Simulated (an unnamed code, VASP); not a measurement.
**Mg2C: VASP beside the unnamed code**

```
CELL_PARAMETERS angstrom
0.00000 2.71094 2.72477
2.71094 0.00000 2.72477
2.71094 2.71094 0.00000
ATOMIC_POSITIONS crystal
C 0.00000 0.00000 0.00000
Mg 0.25000 0.25000 0.25000
Mg 0.75000 0.75000 0.75000
```

Change from the starting cell: uniaxial_z strain +0.5%.

Alike in both runs: task single point; functional r2SCAN; k mesh 8 × 8 × 8; no spin polarisation.

|  | VASP | unnamed code |
| --- | --- | --- |
| version | VASP 6.6.1 | unnamed code |
| potentials or method | VASP PAW PBE potentials, release 64 (C, Mg) | plane waves, PAW |
| plane-wave cutoff (eV) | 520 | 500 |
| occupations | gaussian, width 0.01 eV | fixed |
| valence electrons in the cell | 8 | 24 |

|  | VASP | unnamed code | unnamed code less VASP |
| --- | --- | --- | --- |
| gap on the k mesh at the Fermi level (eV) | 1.10 | 1.10 | +0.005 |
| pressure (GPa) | -0.9 | -0.5 | +0.42 |
| traceless stress, the component that is largest in VASP (GPa) | -1.03 | -1.02 | +0.005 |

VASP's potentials were made for PBE, not for r2SCAN. VASP's potentials hold 8 valence electrons a cell and the unnamed code's 24, so a difference there can come from the potentials and not from the codes.

How long it took:

|  | VASP | unnamed code |
| --- | --- | --- |
| wall time | not given | 2.9 s |
| run on | 1 core | 4 threads |
| processor | Intel Xeon Platinum 8259CL (Skylake/Cascade Lake) | not recorded |
| launch command | `mpirun -np 1 vasp_std > vasp.out` | `dft run input.yaml --threads 4 --pin off --max-ram 3686MiB --backend cpu --events-out ev --progress --plain --runs-dir out` |

Each run was timed once on a host shared with other jobs, which can slow it. A run may also have computed things that aren't shown. The unnamed code was a development build. These times show the scale of the cost.
